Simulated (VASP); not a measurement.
Here is a VASP 6.6.1 calculation.

Contents of INCAR:

```
SYSTEM = MgSe
PREC = Accurate
ENCUT = 600
EDIFF = 1E-6
ISMEAR = 0
SIGMA = 0.15
LREAL = .False.
LASPH = .True.
NELM = 120
ALGO = Normal
ISIF = 2
LWAVE = .False.
LCHARG = .False.
GGA = PE
NBANDS = 11
GGA_COMPAT = .False.
```

Contents of KPOINTS:

```
regular mesh
0
Gamma
  4 4 4
  0 0 0
```

The input POSCAR:

```
MgSe
1.0
    0.0000000000      2.7500000000      2.7500000000
    2.7500000000      0.0000000000      2.7500000000
    2.7500000000      2.7500000000      0.0000000000
Mg Se
1 1
Direct
    0.0000000000      0.0000000000      0.0000000000
    0.5000000000      0.5000000000      0.5000000000
```

Potentials or basis: VASP PAW PBE potentials, release 64 (Mg, Se).

The run is started by

```bash
$ cat potpaw_PBE.64/Mg/POTCAR potpaw_PBE.64/Se/POTCAR > POTCAR
$ mpirun -np 1 vasp_std > vasp.out
```

Q: What does it give for the band gap on the k mesh?

A: 1.72 eV, indirect (least direct gap 2.40 eV).

Q: What does it give for the pressure?

A: 0.5 GPa.

Caveat: the k points lie up to 0.49 Å⁻¹ apart. A k mesh can miss the band edges.

Time and hardware: the PBE single point behind this (2 atoms in its input) needed 3.3 s (wall time) on one MPI rank of Intel Xeon 6975P-C (Granite Rapids). The host was shared with other jobs.
